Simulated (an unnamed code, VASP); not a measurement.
**KPt: VASP beside the unnamed code**

File INCAR:

```
SYSTEM = KPt
PREC = Accurate
ENCUT = 520
EDIFF = 1E-6
ISMEAR = 0
SIGMA = 0.15
LREAL = .FALSE.
LASPH = .TRUE.
NELM = 100
ALGO = Normal
ISIF = 2
LWAVE = .FALSE.
LCHARG = .FALSE.
GGA = PE
NBANDS = 16
```

Contents of KPOINTS:

```
Automatic mesh
0
G
  18 18 10
  0 0 0
```

Contents of POSCAR:

```
KPt
1.0
    3.0008472788      0.0000000000      0.0000000000
   -1.5004236394      2.5988099763      0.0000000000
    0.0000000000      0.0000000000      5.3455780000
K Pt
1 1
Direct
    0.3333333333      0.6666666667      0.5000000000
    0.0000000000      0.0000000000      0.0046767627
```

Input for the unnamed code:

```yaml
crystal:
  lattice:
    - [3.0008472788, 0.0, 0.0]
    - [-1.5004236394, 2.5988099763, 0.0]
    - [0.0, 0.0, 5.345578]
  atoms:
    - { symbol: K, position: [0.3333333333, 0.6666666667, 0.5] }
    - { symbol: Pt, position: [0.0, 0.0, 0.0046767627] }
basis:
  ecutwfc: 420
kpoints:
  mp_grid: { grid: [18, 18, 10] }
hamiltonian:
  xc: pbe
scf:
  occupations: { method: gaussian, width: 0.15 }
output:
  forces: true
  stress: true
  eigenvalues: true
```

Change from the starting cell: all Pt atoms moved +0.025 Å, as atom 2 along Cartesian [0 0 1].

Alike in both runs: task single point; functional PBE; k mesh 18 × 18 × 10; occupations gaussian, width 0.15 eV; no spin polarisation.

|  | VASP | unnamed code |
| --- | --- | --- |
| version | VASP 6.6.1 | unnamed code |
| potentials or method | VASP PAW PBE potentials, release 64 (K_sv, Pt) | scalar-relativistic, plane waves, PAW |
| plane-wave cutoff (eV) | 520 | 420 |
| valence electrons in the cell | 19 | 27 |

|  | VASP | unnamed code | unnamed code less VASP |
| --- | --- | --- | --- |
| gap on the k mesh at the Fermi level (eV) | none | none | - |
| pressure (GPa) | 0.4 | 0.3 | -0.16 |
| traceless stress, the component that is largest in VASP (GPa) | 0.34 | 0.33 | -0.012 |
| rms of the force components (eV/Å) | 0.057 | 0.056 | -0.0010 |

Atom by atom the forces differ by 0.001 eV/Å (rms over components). A gap of «none» marks a metal or a gap that the smearing closes. VASP's potentials hold 19 valence electrons a cell and the unnamed code's 27, so a difference there can come from the potentials and not from the codes.

Spin-orbit coupling is off throughout.

How long it took:

|  | VASP | unnamed code |
| --- | --- | --- |
| wall time | not given | 22 s |
| run on | 1 core | 1 thread |
| processor | Intel Xeon 6975P-C (Granite Rapids) | not recorded |
| launch command | `mpirun -np 1 vasp_std > vasp.out` | `dft run input.yaml --threads 1 --pin off --max-ram 1228MiB --backend cpu --events-out ev --progress --plain --runs-dir out` |

Each time is that of a single run on a shared host, so it is rough. A run may also have computed things that aren't shown. The unnamed code was a development build.
